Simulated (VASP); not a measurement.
# NaHF2 (R-3m) in VASP: single point with LDA

Aim: the single point of NaHF2 with LDA.

Program: VASP 6.6.1. These are calculated values, not measurements. Logs are shortened: lines on timing, memory, paths and dates and some standing lists are left out, and cuts for length are marked.

## 1. The cell of the first run

It takes space group R-3m (No. 166, trigonal). The conventional cell has a = 3.349 Å, b = 3.349 Å, c = 13.558 Å, α = 90.00°, β = 90.00°, γ = 120.00°. Na (site symmetry -3m) has 6 F at 2.24 Å and 6 H at 2.97 Å within 3.0 Å. H (site symmetry -3m) has 2 F at 1.14 Å within 1.5 Å. F (site symmetry 3m) has 1 H at 1.14 Å within 1.5 Å.

## 2. Single point, LDA

INCAR reads:

```
ALGO = Normal
EDIFF = 1E-6
ENCUT = 1130
GGA = CA
GGA_COMPAT = F
ISIF = 2
ISMEAR = 0
LASPH = T
LCHARG = T
LELF = T
LREAL = F
LVHAR = T
LWAVE = F
NBANDS = 20
NELM = 120
PREC = Accurate
SIGMA = 0.02
```

KPOINTS reads:

```
k-points
0
Gamma
  9 9 9
```

POSCAR reads:

```
NaHF2
1.0
    1.6746863750      0.9668806294      4.5192266119
   -1.6746863750      0.9668806294      4.5192266119
    0.0000000000     -1.9337612588      4.5192266119
Na H F
1 1 2
Direct
    0.0000000000      0.0000000000      0.0000000000
    0.5000000000      0.5000000000      0.5000000000
    0.4161556787      0.4161556787      0.4161556787
    0.5838443213      0.5838443213      0.5838443213
```

Potentials or basis: VASP PAW LDA potentials, release 64 (Na_sv, H, F).

On the command line:

```sh
cat potpaw_LDA.64/Na_sv/POTCAR potpaw_LDA.64/H/POTCAR potpaw_LDA.64/F/POTCAR > POTCAR
mpirun -np 1 vasp_std > vasp.out
```

OUTCAR:

```text
EDIFF = 1E-6
   ENCUT = 1130
   GGA = CA
   ISIF = 2
   ISMEAR = 0
   LASPH = T
   LREAL = F
   NELM = 120
   PREC = Accurate

 ion  position               nearest neighbor table
   1  0.000  0.000  0.000-
   2  0.500  0.500  0.500-   3 1.14   4 1.14
   3  0.416  0.416  0.416-   2 1.14
   4  0.584  0.584  0.584-   2 1.14

  LATTYP: Found a trigonal (rhomboedric) cell.
 ALAT       =     4.9155713580
 COS(alpha) =     0.7678605455

  Lattice vectors:

 A1 = (   1.6746863750,   0.9668806294,   4.5192266119)
 A2 = (  -1.6746863750,   0.9668806294,   4.5192266119)
 A3 = (   0.0000000000,  -1.9337612588,   4.5192266119)

Analysis of symmetry for initial positions (statically):
=====================================================================
 Subroutine PRICEL returns:
 Original cell was already a primitive cell.

 Routine SETGRP: Setting up the symmetry group for a
 trigonal (rhombohedral) supercell.

 Subroutine GETGRP returns: Found 12 space group operations
 (whereof 12 operations were pure point group operations)
 out of a pool of 12 trial point group operations.

The static configuration has the point symmetry D_3d.

Analysis of symmetry for dynamics (positions and initial velocities):
=====================================================================
 Subroutine PRICEL returns:
 Original cell was already a primitive cell.

 Routine SETGRP: Setting up the symmetry group for a
 trigonal (rhombohedral) supercell.

 Subroutine GETGRP returns: Found 12 space group operations
 (whereof 12 operations were pure point group operations)
 out of a pool of 12 trial point group operations.

The dynamic configuration has the point symmetry D_3d.

 Subroutine INISYM returns: Found 12 space group operations
 (whereof 12 operations are pure point group operations),
 and found     1 'primitive' translations

----------------------------------------------------------------------------------------

                                     Primitive cell

  volume of cell :      43.9058

  direct lattice vectors                    reciprocal lattice vectors
     1.674686375  0.966880629  4.519226612     0.298563365  0.172375639  0.073758933
    -1.674686375  0.966880629  4.519226612    -0.298563365  0.172375639  0.073758933
     0.000000000 -1.933761259  4.519226612     0.000000000 -0.344751279  0.073758933

  length of vectors
     4.915571358  4.915571358  4.915571358     0.352553293  0.352553293  0.352553293

  position of ions in fractional coordinates (direct lattice)
     0.000000000  0.000000000  0.000000000
     0.500000000  0.500000000  0.500000000
     0.416155679  0.416155679  0.416155679
     0.583844321  0.583844321  0.583844321

  ion indices of the primitive-cell ions
   primitive index   ion index
                 1           1
                 2           2
                 3           3
                 4           4

----------------------------------------------------------------------------------------

 KPOINTS: k-points

Automatic generation of k-mesh.
 Grid dimensions read from file:
 generate k-points for:    9    9    9

 Generating k-lattice:

  Cartesian coordinates                     Fractional coordinates (reciprocal lattice)
     0.033173707  0.019152849  0.008195437     0.111111111  0.000000000  0.000000000
    -0.033173707  0.019152849  0.008195437     0.000000000  0.111111111  0.000000000
     0.000000000 -0.038305698  0.008195437     0.000000000  0.000000000  0.111111111

  Length of vectors
     0.039172588  0.039172588  0.039172588

  Shift w.r.t. Gamma in fractional coordinates (k-lattice)
     0.000000000  0.000000000  0.000000000

 Subroutine IBZKPT returns following result:
 ===========================================

 Found     85 irreducible k-points:

 Following reciprocal coordinates:
            Coordinates               Weight
  0.000000  0.000000  0.000000      1.000000
  0.111111  0.000000 -0.000000      6.000000
  0.222222  0.000000 -0.000000      6.000000
  0.333333 -0.000000 -0.000000      6.000000
  0.444444  0.000000 -0.000000      6.000000
  0.111111  0.111111 -0.000000      6.000000
[... 16 lines left out ...]
 -0.333333  0.333333  0.000000      6.000000
  0.444444  0.444444 -0.000000      6.000000
 [... further k-points ...]
   k-points           NKPTS =     85   k-points in BZ     NKDIM =     85   number of bands    NBANDS=     20
   number of dos      NEDOS =    301   number of ions     NIONS =      4
   total plane-waves  NPLWV = 157464
   dimension x,y,z NGX =    54 NGY =   54 NGZ =   54
   dimension x,y,z NGXF=   108 NGYF=  108 NGZF=  108
   ions per type =               1   1   2
   NGX,Y,Z   is equivalent  to a cutoff of  18.26, 18.26, 18.26 a.u.
   NGXF,Y,Z  is equivalent  to a cutoff of  36.53, 36.53, 36.53 a.u.
 SYSTEM =  unknown system
   PREC   = accura    normal or accurate (medium, high low for compatibility)
   ISTART =      0    job   : 0-new  1-cont  2-samecut
   ICHARG =      2    charge: 1-file 2-atom 10-const
   ISPIN  =      1    spin polarized calculation?
   LNONCOLLINEAR =      F non collinear calculations
   LSORBIT =      F    spin-orbit coupling
   LASPH  =      T    aspherical Exc in radial PAW
   ENCUT  = 1130.0 eV  83.05 Ry    9.11 a.u.  13.47 13.47 13.47*2*pi/ulx,y,z
   NELM   =    120;   NELMIN=  2; NELMDL= -5     # of ELM steps
   EDIFF  = 0.1E-05   stopping-criterion for ELM
   LREAL  =      F    real-space projection
   EDIFFG = 0.1E-04   stopping-criterion for IOM
   NSW    =      0    number of steps for IOM
   IBRION =     -1    ionic relax: 0-MD 1-quasi-New 2-CG
   NFREE  =      0    steps in history (QN), initial steepest desc. (CG)
   ISIF   =      2    stress and relaxation
   ISYM   =      2    0-nonsym 1-usesym 2-fastsym
   POTIM  = 0.5000    time-step for ionic-motion
   TEBEG  =    0.0;   TEEND  =   0.0 temperature during run
   PSTRESS=    0.0 pullay stress
   NELECT =      24.0000    total number of electrons
   NUPDOWN=      -1.0000    fix difference up-down
   EMIN   =  10.00;   EMAX   =-10.00  energy-range for DOS
   EFERMI =   0.00;   METHOD = LEGACY
   ISMEAR =     0;   SIGMA  =   0.02  broadening in eV -4-tet -1-fermi 0-gaus
   EFERMI_NEDOS =   21; number of points for ismear=-14 and -15
   IALGO  =     38    algorithm
   IMIX   =      4    mixing-type and parameters
     AMIX     =   0.40;   BMIX     =  1.00
     AMIX_MAG =   1.60;   BMIX_MAG =  1.00
  volume/ion in A,a.u.               =      10.98        74.07
  Fermi-wavevector in a.u.,A,eV,Ry     =   1.338561  2.529513 24.378160  1.791744
  Thomas-Fermi vector in A             =   2.467021
   LORBIT       =      0    0 simple, 1 ext, 2 COOP (PROOUT), +10 PAW based schemes
   GGA     = CA    functional components
   LHFCALC =     F    Hartree Fock is set to
   AEXX    =    0.0000 exact exchange contribution
   IVDW    =     0    specifies the selected vdW correction
   LEPSILON=     F    determine dielectric tensor
   LRPA    =     F    only Hartree local field effects (RPA)
 non-spin polarized calculation
 Gauss-broadening in eV      SIGMA  =   0.02
  energy-cutoff  :     1130.00
  volume of cell :       43.91
 maximum number of plane-waves:      3804
 NGX is ok and might be reduce to    54

 number of electron      24.0000002 magnetization

 Free energy of the ion-electron system (eV)
  ---------------------------------------------------
  ext. energy  EPLUGINS =         0.00000000
  ---------------------------------------------------
  free energy    TOTEN  =       -18.78982701 eV

  energy without entropy =      -18.78982701  energy(sigma->0) =      -18.78982701

 E-fermi :  -3.5463     XC(G=0):  -9.1872

 val. band max:       -3.7102137684   @ k =   0.4444   0.4444   0.4444
 cond. band min:       3.1623736279   @ k =   0.0000   0.0000   0.0000
 fundamental gap:      6.8725873963
 Fermi energy:        -3.5462502668

 k-point     1 :       0.0000    0.0000    0.0000
  band No.  band energies     occupation
      1     -49.1844      2.00000
      2     -23.9561      2.00000
      3     -22.8821      2.00000
      4     -21.7155      2.00000
      5     -21.7155      2.00000
      6     -21.3979      2.00000
[... 12 lines left out ...]
     19      18.1069      0.00000
     20      18.1069      0.00000

 k-point     2 :       0.1111    0.0000   -0.0000
  band No.  band energies     occupation
      1     -49.1834      2.00000
      2     -23.9609      2.00000
      3     -22.8516      2.00000
      4     -21.7188      2.00000
      5     -21.7032      2.00000
      6     -21.4295      2.00000
[... 12 lines left out ...]
     19      17.1003      0.00000
     20      17.8278      0.00000

 k-point     3 :       0.2222    0.0000   -0.0000
  band No.  band energies     occupation
      1     -49.1809      2.00000
      2     -23.9728      2.00000
      3     -22.7673      2.00000
      4     -21.7271      2.00000
      5     -21.6751      2.00000
      6     -21.5130      2.00000
[... 12 lines left out ...]
     19      15.9853      0.00000
     20      17.3755      0.00000

 k-point     4 :       0.3333   -0.0000   -0.0000
  band No.  band energies     occupation
      1     -49.1781      2.00000
      2     -23.9858      2.00000
      3     -22.6539      2.00000
      4     -21.7365      2.00000
      5     -21.6826      2.00000
      6     -21.5866      2.00000
[... 12 lines left out ...]
     19      16.0834      0.00000
     20      17.0857      0.00000

 k-point     5 :       0.4444    0.0000   -0.0000
  band No.  band energies     occupation
      1     -49.1762      2.00000
      2     -23.9940      2.00000
      3     -22.5625      2.00000
      4     -21.7569      2.00000
      5     -21.7425      2.00000
      6     -21.5824      2.00000
[... 12 lines left out ...]
     19      16.0940      0.00000
     20      16.9808      0.00000

 k-point     6 :       0.1111    0.1111   -0.0000
  band No.  band energies     occupation
      1     -49.1834      2.00000
      2     -23.9579      2.00000
      3     -22.8537      2.00000
      4     -21.7189      2.00000
      5     -21.7032      2.00000
      6     -21.4325      2.00000
[... 12 lines left out ...]
     19      16.7935      0.00000
     20      18.2026      0.00000

 k-point     7 :       0.2222    0.1111   -0.0000
  band No.  band energies     occupation
      1     -49.1817      2.00000
      2     -23.9588      2.00000
      3     -22.8097      2.00000
      4     -21.7271      2.00000
      5     -21.6795      2.00000
      6     -21.4863      2.00000
[... 12 lines left out ...]
     19      16.0821      0.00000
     20      17.2583      0.00000
[... 277 lines left out ...]
 k-point    20 :       0.3333    0.3333   -0.0000
  band No.  band energies     occupation
      1     -49.1780      2.00000
      2     -23.8651      2.00000
      3     -22.9024      2.00000
      4     -21.7367      2.00000
      5     -21.7286      2.00000
      6     -21.4163      2.00000
[... 12 lines left out ...]
     19      16.1932      0.00000
     20      17.3087      0.00000

 k-point    21 :       0.4444    0.3333   -0.0000
  band No.  band energies     occupation
      1     -49.1766      2.00000
      2     -23.8308      2.00000
      3     -22.9347      2.00000
      4     -21.7604      2.00000
      5     -21.7186      2.00000
      6     -21.3972      2.00000
[... 12 lines left out ...]
     19      16.5342      0.00000
     20      16.7988      0.00000

 k-point    22 :      -0.4444    0.3333    0.0000
  band No.  band energies     occupation
      1     -49.1754      2.00000
      2     -23.8327      2.00000
      3     -22.9114      2.00000
      4     -21.7648      2.00000
      5     -21.6970      2.00000
      6     -21.4287      2.00000
[... 12 lines left out ...]
     19      16.5851      0.00000
     20      17.3442      0.00000

 k-point    23 :      -0.3333    0.3333    0.0000
  band No.  band energies     occupation
      1     -49.1749      2.00000
      2     -23.8733      2.00000
      3     -22.8310      2.00000
      4     -21.7617      2.00000
      5     -21.6668      2.00000
      6     -21.4979      2.00000
[... 12 lines left out ...]
     19      16.2991      0.00000
     20      17.2415      0.00000

 k-point    24 :       0.4444    0.4444   -0.0000
  band No.  band energies     occupation
      1     -49.1762      2.00000
      2     -23.7768      2.00000
      3     -23.0127      2.00000
      4     -21.7654      2.00000
      5     -21.7430      2.00000
      6     -21.3413      2.00000
[... 12 lines left out ...]
     19      16.4343      0.00000
     20      17.0428      0.00000

 [... further k-points ...]

------------------------ aborting loop because EDIFF is reached ----------------------------------------

  FORCE on cell =-STRESS in cart. coord.  units (eV):
  Direction    XX          YY          ZZ          XY          YZ          ZX
  --------------------------------------------------------------------------------------
  -------------------------------------------------------------------------------------
  Total       -0.0503800     -0.0503800      0.1705208     -0.0000000     -0.0000000     -0.0000000
  in kB       -1.8384289     -1.8384289      6.2225185     -0.0000000     -0.0000000     -0.0000000
  external PRESSURE =       0.8485536 kB  Pullay stress =       0.0000000 kB

 VOLUME and BASIS-vectors are now :
 -----------------------------------------------------------------------------
  energy-cutoff  :     1130.00
  volume of cell :       43.91
      direct lattice vectors                 reciprocal lattice vectors
     1.674686375  0.966880629  4.519226612     0.298563365  0.172375639  0.073758933
    -1.674686375  0.966880629  4.519226612    -0.298563365  0.172375639  0.073758933
     0.000000000 -1.933761259  4.519226612     0.000000000 -0.344751279  0.073758933

 POSITION                                       TOTAL-FORCE (eV/Angst)
 -----------------------------------------------------------------------------------
      0.00000      0.00000      0.00000        -0.000000      0.000000     -0.000000
      0.00000      0.00000      6.77884         0.000000      0.000000     -0.000000
      0.00000      0.00000      5.64211        -0.000000     -0.000000     -0.069204
      0.00000      0.00000      7.91557        -0.000000      0.000000      0.069204
 -----------------------------------------------------------------------------------
    total drift:                               -0.000000      0.000000      0.000000

  FREE ENERGIE OF THE ION-ELECTRON SYSTEM (eV)
  ---------------------------------------------------
  free  energy   TOTEN  =       -18.7898270079 eV

  energy  without entropy=      -18.7898270079  energy(sigma->0) =      -18.78982701
```

Run time: 7.7 min. Hardware: 1 thread of AMD EPYC 7R13 (Zen 3), shared host; peak memory 0.4 GiB.

Results:

```
Free energy            : -18.7898 eV
Pressure               : 0.1 GPa
Largest force          : 0.069 eV/Å
Band gap on the k mesh : 6.87 eV (least direct gap 7.07 eV)
```

Forces in eV/Å, atoms in the order of the input:
```
Na   0.000  0.000  0.000
H    0.000  0.000  0.000
F    0.000  0.000 -0.069
F    0.000  0.000  0.069
```

Stress tensor (GPa, compression positive):
```
-0.18  0.00  0.00
 0.00 -0.18  0.00
 0.00  0.00  0.62
```

A k mesh can miss the band edges.
